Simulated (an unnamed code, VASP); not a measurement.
# Sn in VASP and in the unnamed code

The input INCAR:

```
PREC     = Accurate       # precision mode
ENCUT    = 520            # plane-wave cutoff, eV
EDIFF    = 1E-6           # SCF threshold, eV
ISMEAR   = -1             # smearing method
SIGMA    = 0.05           # smearing width, eV
LREAL    = F              # projectors in reciprocal space
LASPH    = T              # aspherical terms in the spheres
NELM     = 150            # most SCF steps
ALGO     = Normal         # electronic algorithm
ISIF     = 2              # what is computed and relaxed
LWAVE    = F              # write WAVECAR
LCHARG   = F              # write CHGCAR
MAGMOM   = 0 0 0 0 0 0    # initial moments
LORBIT   = 11             # projections on sites
LSORBIT  = T              # spin-orbit coupling
GGA_COMPAT= F            
LORBMOM  = T            
NBANDS   = 40             # bands
```

The input KPOINTS:

```
regular mesh
0
Gamma
  7 7 7
```

The input POSCAR:

```
Sn
1.0
   -2.9401404553      2.9401404553      1.5993019889
    2.9401404553     -2.9401404553      1.5993019889
    2.9401404553      2.9401404553     -1.5993019889
Sn
2
Direct
    0.0000000000      0.0000000000      0.0000000000
    0.7500000000      0.2500000000      0.5000000000
```

Contents of input.yaml:

```yaml
crystal:
  lattice:
    - [-2.9401404553, 2.9401404553, 1.5993019889]
    - [2.9401404553, -2.9401404553, 1.5993019889]
    - [2.9401404553, 2.9401404553, -1.5993019889]
  atoms:
    - { symbol: Sn, position: [0.0, 0.0, 0.0] }
    - { symbol: Sn, position: [0.75, 0.25, 0.5] }
hamiltonian:
  xc: lda
  pseudopotentials: { kind: paw_fr }
magnetization:
  noncollinear: true
  spin_orbit: true
kpoints:
  mp_grid: { grid: [7, 7, 7] }
  band_path:
    path:
      - [[0.0, 0.0, 0.0], [0.0, 0.0, 0.5], [-0.5, 0.5, 0.5], [0.0, 0.0, 0.0], [0.3239715651, 0.3239715651, -0.3239715651], [0.25, 0.25, 0.25], [0.0, 0.5, 0.0], [-0.3239715651, 0.6760284349, 0.3239715651], [-0.5, 0.5, 0.5]]
      - [[0.0, 0.0, 0.5], [0.25, 0.25, 0.25]]
    npoints: 14
scf:
  occupations: { method: fermi_dirac, width: 0.05 }
  n_extra_bands: 6
output:
  forces: true
  stress: true
  eigenvalues: true
  fatbands: false
```

Alike in both runs: functional LDA; k mesh 7 × 7 × 7; occupations fermi-dirac, width 0.05 eV; non-collinear spin, spin-orbit coupling.

```csv
,VASP,unnamed code
version,VASP 6.6.1,unnamed code
potentials or method,"VASP PAW LDA potentials, release 64 (Sn_d)",unnamed-code PAW
plane-wave cutoff (eV),520,420
valence electrons in the cell,28,28
task,single point,band structure
```

|  | VASP | unnamed code | unnamed code less VASP |
| --- | --- | --- | --- |
| pressure (GPa) | -3.0 | -3.0 | -0.02 |
| traceless stress, the component that is largest in VASP (GPa) | 0.48 | 0.49 | +0.003 |

LDA's correlation is that of Perdew and Zunger in VASP and of Perdew and Wang (1992) in the unnamed code.

Run times:

- unnamed code: 33 s of wall time on 2 threads of an Intel Xeon at 2.5 GHz (Skylake/Cascade Lake), started by `dft run input.yaml --threads 2 --pin off --max-ram 5632MiB --backend cpu --events-out ev --progress --plain --runs-dir out`.

Each time is that of a single run on a host shared with other jobs, which can slow it. A run may also have computed things that aren't shown. The unnamed code was a development build.
